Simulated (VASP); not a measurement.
The system is MgI2.

```
Mg I
1.0
     0.00000    3.62127    3.62127
     3.62127    0.00000    3.62127
     3.62127    3.62127    0.00000
Mg I
1 2
Cartesian
  0.0000 0.0000 0.0000
  1.8106 1.8106 1.8106
  5.4319 5.4319 5.4319
```

This cell differs from its parent crystal: strain -3.6%.

Base run:

* Program: VASP 6.6.1
* Functional: r2SCAN
* Potentials or basis: VASP PAW PBE potentials, release 64 (Mg, I)
* Cutoff: 520 eV
* k mesh: 6 × 6 × 6
* Occupations: gaussian, width 0.01 eV
* Spin: no spin polarisation

Its results: band gap on the k mesh 1.16 eV; pressure 4.2 GPa.

Question: The run is repeated on the same cell with these changes: functional from r2SCAN to PBE; occupations from gaussian, width 0.01 eV to fermi-dirac, width 0.02 eV. What comes out?

Answer: Band gap on the k mesh 0.74 eV; pressure 4.3 GPa.

Caveats: the cell stands under pressure; the structure was generated, so it needn't be the stable form of MgI2; spin-orbit coupling is left out, which moves the levels of the heavy elements; the PAW data sets were made with another functional, which shifts forces and pressure a little (at least some runs); semilocal functionals underestimate gaps, and a narrow one can read as zero (at least some runs).

A k mesh can miss the band edges.

Wall-clock times with 3 atoms in the input: PBE single point, 22 s; r2SCAN single point, 1.7 min. They ran on one MPI rank of Intel Xeon Platinum 8259CL (Skylake/Cascade Lake). Launch command: `mpirun -np 1 vasp_std > vasp.out`. The times give a sense of scale, and aren't a controlled comparison. The hosts were shared, so the times are rough.
